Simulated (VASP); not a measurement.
## C2O (antifluorite type): single point with PBE

Crystal: C2O (antifluorite type).

```
CELL_PARAMETERS angstrom
0.00000 2.37632 2.37632
2.37632 0.00000 2.37632
2.37632 2.37632 0.00000
ATOMIC_POSITIONS crystal
C 0.25000 0.25000 0.25000
C 0.75000 0.75000 0.75000
O 0.00000 0.00000 0.00000
```

- Program: VASP 6.6.1
- Task: single point
- Functional: PBE
- Potentials or basis: VASP PAW PBE potentials, release 64 (C, O)
- Cutoff: 520 eV
- k mesh: 39 × 39 × 39
- Occupations: fermi-dirac, width 0.0612256 eV
- Spin: no spin polarisation

| Quantity | Value |
| --- | --- |
| Pressure | 7.6 GPa |
| Band gap on the k mesh | zero (bands 7 and 8 overlap by 2.29 eV) |

Levels at points of the mesh, in eV from the Fermi level:
```
           k point  band 4  band 5  band 6  band 7  band 8  band 9  band 10  band 11
(0.00, 0.00, 0.00)   -4.65   -4.65   -4.28   -1.65   -1.65   -1.65     3.93     3.93
```

Run time: 15 min on 1 thread of Intel Xeon 8259CL, on a shared host, peak memory 0.58 GiB.

Caveat: the cell stands under pressure.
